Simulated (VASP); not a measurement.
# BN (Cmcm) in VASP: single point with LDA

Aim: the single point of BN with LDA.

Program: VASP 6.6.1. These are calculated values, not measurements. Logs are shortened: lines on timing, memory, paths and dates and some standing lists are left out, and cuts for length are marked.

## Step 1: The cell of the first run

The typed cell holds 36 atoms: a = 7.465 Å, b = 7.465 Å, c = 6.495 Å, α = 90.00°, β = 90.00°, γ = 120.00°.

## Step 2: Single point, LDA

Input file INCAR:

```
ALGO     = Normal         # electronic algorithm
EDIFF    = 1E-6           # SCF threshold, eV
ENCUT    = 600            # plane-wave cutoff, eV
GGA      = CA             # functional
GGA_COMPAT= F            
ISIF     = 2              # what is computed and relaxed
ISMEAR   = -1             # smearing method
LASPH    = T              # aspherical terms in the spheres
LCHARG   = T              # write CHGCAR
LELF     = T              # ELF
LREAL    = Auto         
LVHAR    = T            
LWAVE    = F              # write WAVECAR
NBANDS   = 96             # bands
NELM     = 120            # most SCF steps
PREC     = Accurate       # precision mode
SIGMA    = 0.01           # smearing width, eV
```

Input file KPOINTS:

```
Automatic mesh
0
Gamma
  1 1 1
  0.25 0.25 0.25
```

Input file POSCAR:

```
BN
1.0
    7.4650312800      0.0000000000      0.0000000000
   -3.7325156400      6.4649067300      0.0000000000
    0.0000000000      0.0000000000      6.4954828800
B N
18 18
Direct
    0.1111968464      0.2221364870      0.2500000000
    0.2221364870      0.1111968464      0.7500000000
    0.1111968464      0.5554698203      0.2500000000
    0.2221364870      0.4445301797      0.7500000000
    0.1111968464      0.8888031536      0.2500000000
    0.2221364870      0.7778635130      0.7500000000
    0.4445301797      0.2221364870      0.2500000000
    0.5554698203      0.1111968464      0.7500000000
    0.4445301797      0.5554698203      0.2500000000
    0.5554698203      0.4445301797      0.7500000000
    0.4445301797      0.8888031536      0.2500000000
    0.5554698203      0.7778635130      0.7500000000
    0.7778635130      0.2221364870      0.2500000000
    0.8888031536      0.1111968464      0.7500000000
    0.7778635130      0.5554698203      0.2500000000
    0.8888031536      0.4445301797      0.7500000000
    0.7778635130      0.8888031536      0.2500000000
    0.8888031536      0.7778635130      0.7500000000
    0.1114069254      0.2219264080      0.7500000000
    0.2219264080      0.1114069254      0.2500000000
    0.1114069254      0.5552597413      0.7500000000
    0.2219264080      0.4447402587      0.2500000000
    0.1114069254      0.8885930746      0.7500000000
    0.2219264080      0.7780735920      0.2500000000
    0.4447402587      0.2219264080      0.7500000000
    0.5552597413      0.1114069254      0.2500000000
    0.4447402587      0.5552597413      0.7500000000
    0.5552597413      0.4447402587      0.2500000000
    0.4447402587      0.8885930746      0.7500000000
    0.5552597413      0.7780735920      0.2500000000
    0.7780735920      0.2219264080      0.7500000000
    0.8885930746      0.1114069254      0.2500000000
    0.7780735920      0.5552597413      0.7500000000
    0.8885930746      0.4447402587      0.2500000000
    0.7780735920      0.8885930746      0.7500000000
    0.8885930746      0.7780735920      0.2500000000
```

Potentials or basis: VASP PAW LDA potentials, release 64 (B, N).

Command:

```sh
$ cat potpaw_LDA.64/B/POTCAR potpaw_LDA.64/N/POTCAR > POTCAR
$ mpirun -np 1 vasp_std > vasp.out
```

OUTCAR:

```text
EDIFF = 1E-6
   ENCUT = 600
   GGA = CA
   ISIF = 2
   ISMEAR = -1
   LASPH = T
   LREAL = Auto
   NELM = 120
   PREC = Accurate

 ion  position               nearest neighbor table
   1  0.111  0.222  0.250-  20 1.43  22 1.44  32 1.44
   2  0.222  0.111  0.750-  19 1.43  25 1.44  23 1.44
   3  0.111  0.555  0.250-  22 1.43  24 1.44  34 1.44
   4  0.222  0.445  0.750-  21 1.43  27 1.44  19 1.44
   5  0.111  0.889  0.250-  24 1.43  36 1.44  20 1.44
   6  0.222  0.778  0.750-  23 1.43  29 1.44  21 1.44
[... 37 lines left out ...]
 A1 = (   7.4650312800,   0.0000000000,   0.0000000000)
 A2 = (  -3.7325156400,   6.4649067300,   0.0000000000)
 A3 = (   0.0000000000,   0.0000000000,   6.4954828800)

Analysis of symmetry for initial positions (statically):
=====================================================================
 Subroutine PRICEL returns following result:

  LATTYP: Found a hexagonal cell.
 ALAT       =     2.4883437598
 C/A-ratio  =     2.6103639638

  Lattice vectors:

 A1 = (   2.4883437598,   0.0000000000,   0.0000000000)
 A2 = (  -1.2441718802,   2.1549689104,   0.0000000000)
 A3 = (   0.0000000000,   0.0000000000,   6.4954828800)

   9 primitive cells build up your supercell.

 Routine SETGRP: Setting up the symmetry group for a
 hexagonal supercell.

 Subroutine GETGRP returns: Found  8 space group operations
 (whereof  4 operations were pure point group operations)
 out of a pool of 24 trial point group operations.

The static configuration has the point symmetry C_2h.
 The point group associated with its full space group is D_2h.

Analysis of symmetry for dynamics (positions and initial velocities):
=====================================================================
 Subroutine PRICEL returns following result:

  LATTYP: Found a hexagonal cell.
 ALAT       =     2.4883437598
 C/A-ratio  =     2.6103639638

  Lattice vectors:

 A1 = (   2.4883437598,   0.0000000000,   0.0000000000)
 A2 = (  -1.2441718802,   2.1549689104,   0.0000000000)
 A3 = (   0.0000000000,   0.0000000000,   6.4954828800)

   9 primitive cells build up your supercell.

 Routine SETGRP: Setting up the symmetry group for a
 hexagonal supercell.

 Subroutine GETGRP returns: Found  8 space group operations
 (whereof  4 operations were pure point group operations)
 out of a pool of 24 trial point group operations.

The dynamic configuration has the point symmetry C_2h.
 The point group associated with its full space group is D_2h.

[... 88 lines left out ...]
   TEBEG  =    0.0;   TEEND  =   0.0 temperature during run
   PSTRESS=    0.0 pullay stress
   NELECT =     144.0000    total number of electrons
   NUPDOWN=      -1.0000    fix difference up-down
   EMIN   =  10.00;   EMAX   =-10.00  energy-range for DOS
   EFERMI =   0.00;   METHOD = LEGACY
   ISMEAR =    -1;   SIGMA  =   0.01  broadening in eV -4-tet -1-fermi 0-gaus
   EFERMI_NEDOS =   21; number of points for ismear=-14 and -15
   IALGO  =     38    algorithm
   IMIX   =      4    mixing-type and parameters
     AMIX     =   0.40;   BMIX     =  1.00
     AMIX_MAG =   1.60;   BMIX_MAG =  1.00
  volume/ion in A,a.u.               =       8.71        58.76
  Fermi-wavevector in a.u.,A,eV,Ry     =   1.263166  2.387038 21.709310  1.595589
  Thomas-Fermi vector in A             =   2.396537
   LORBIT       =      0    0 simple, 1 ext, 2 COOP (PROOUT), +10 PAW based schemes
   GGA     = CA    functional components
   LHFCALC =     F    Hartree Fock is set to
   AEXX    =    0.0000 exact exchange contribution
   IVDW    =     0    specifies the selected vdW correction
   LEPSILON=     F    determine dielectric tensor
   LRPA    =     F    only Hartree local field effects (RPA)
 non-spin polarized calculation
  energy-cutoff  :      600.00
  volume of cell :      313.48
 maximum number of plane-waves:     10470
   NGX = 29   NGY = 29   NGZ = 25

 number of electron     144.0000008 magnetization

 Free energy of the ion-electron system (eV)
  ---------------------------------------------------
  ext. energy  EPLUGINS =         0.00000000
  ---------------------------------------------------
  free energy    TOTEN  =      -347.72837968 eV

  energy without entropy =     -347.72837968  energy(sigma->0) =     -347.72837968

 E-fermi :   2.4730     XC(G=0): -10.6982

 val. band max:        2.1654802026   @ k =   0.2500   0.2500   0.2500
 cond. band min:       6.7829370620   @ k =   0.2500   0.2500   0.2500
 fundamental gap:      4.6174568594
 Fermi energy:         2.4730215031

 k-point     1 :       0.2500    0.2500    0.2500
  band No.  band energies     occupation
      1     -14.8601      2.00000
      2     -14.6120      2.00000
      3     -14.3325      2.00000
      4     -14.3325      2.00000
      5     -14.1011      2.00000
      6     -14.1011      2.00000
[... 76 lines left out ...]
     83       8.9608      0.00000
     84       9.4583      0.00000

 k-point     2 :      -0.2500    0.5000    0.2500
  band No.  band energies     occupation
      1     -14.8611      2.00000
      2     -14.6130      2.00000
      3     -14.3335      2.00000
      4     -14.3309      2.00000
      5     -14.1023      2.00000
      6     -14.0994      2.00000
[... 76 lines left out ...]
     83       8.9931      0.00000
     84       9.4753      0.00000
 [bands above 84 left out]

------------------------ aborting loop because EDIFF is reached ----------------------------------------

  FORCE on cell =-STRESS in cart. coord.  units (eV):
  Direction    XX          YY          ZZ          XY          YZ          ZX
  --------------------------------------------------------------------------------------
  -------------------------------------------------------------------------------------
  Total        2.8808172      1.6290216     -0.6082976     -1.0840868      0.0000000      0.0000000
  in kB       14.7238353      8.3259173     -3.1090045     -5.5407595      0.0000000      0.0000000
  external PRESSURE =       6.6469161 kB  Pullay stress =       0.0000000 kB

 VOLUME and BASIS-vectors are now :
 -----------------------------------------------------------------------------
  energy-cutoff  :      600.00
  volume of cell :      313.48
      direct lattice vectors                 reciprocal lattice vectors
     7.465031280  0.000000000  0.000000000     0.133957912  0.077340636  0.000000000
    -3.732515640  6.464906730  0.000000000     0.000000000  0.154681273  0.000000000
     0.000000000  0.000000000  6.495482880     0.000000000  0.000000000  0.153953142

 POSITION                                       TOTAL-FORCE (eV/Angst)
 -----------------------------------------------------------------------------------
      0.00096      1.43609      1.62387        -0.183062      0.105691      0.000000
      1.24321      0.71888      4.87161         0.183062     -0.105691      0.000000
     -1.24321      3.59106      1.62387        -0.183062      0.105691      0.000000
     -0.00096      2.87385      4.87161         0.183062     -0.105691      0.000000
     -2.48738      5.74603      1.62387        -0.183062      0.105691      0.000000
     -1.24513      5.02882      4.87161         0.183062     -0.105691      0.000000
[... 28 lines left out ...]
      2.49166      5.74467      4.87161        -0.184914      0.106760      0.000000
      3.72920      5.03017      1.62387         0.184914     -0.106760     -0.000000
 -----------------------------------------------------------------------------------
    total drift:                                0.000000     -0.000000     -0.000000

  FREE ENERGIE OF THE ION-ELECTRON SYSTEM (eV)
  ---------------------------------------------------
  free  energy   TOTEN  =      -347.7283796771 eV

  energy  without entropy=     -347.7283796771  energy(sigma->0) =     -347.72837968
```

Wall time 1.8 min (1 thread of Intel Xeon (Emerald Rapids), shared host); peak memory 0.34 GiB.

Results:

```yaml
Free_energy: -347.7284 eV
Pressure: 0.7 GPa
Largest_force: 0.214 eV/Å
Band_gap_on_the_k_mesh: 4.62 eV
```

Forces on the atoms (eV/Å):
```
B   -0.183  0.106  0.000
B    0.183 -0.106  0.000
B   -0.183  0.106  0.000
B    0.183 -0.106  0.000
B   -0.183  0.106  0.000
B    0.183 -0.106  0.000
B   -0.183  0.106  0.000
B    0.183 -0.106  0.000
B   -0.183  0.106  0.000
B    0.183 -0.106  0.000
B   -0.183  0.106  0.000
B    0.183 -0.106  0.000
B   -0.183  0.106  0.000
B    0.183 -0.106  0.000
B   -0.183  0.106  0.000
B    0.183 -0.106  0.000
B   -0.183  0.106  0.000
B    0.183 -0.106  0.000
N   -0.185  0.107  0.000
N    0.185 -0.107  0.000
N   -0.185  0.107  0.000
N    0.185 -0.107  0.000
N   -0.185  0.107  0.000
N    0.185 -0.107  0.000
N   -0.185  0.107  0.000
N    0.185 -0.107  0.000
N   -0.185  0.107  0.000
N    0.185 -0.107  0.000
N   -0.185  0.107  0.000
N    0.185 -0.107  0.000
N   -0.185  0.107  0.000
N    0.185 -0.107  0.000
N   -0.185  0.107  0.000
N    0.185 -0.107  0.000
N   -0.185  0.107  0.000
N    0.185 -0.107  0.000
```

Stress tensor (GPa, compression positive):
```
 1.47 -0.55  0.00
-0.55  0.83  0.00
 0.00  0.00 -0.31
```

Caveat: a shifted mesh leaves out Γ, where band edges can lie. A k mesh can miss the band edges.
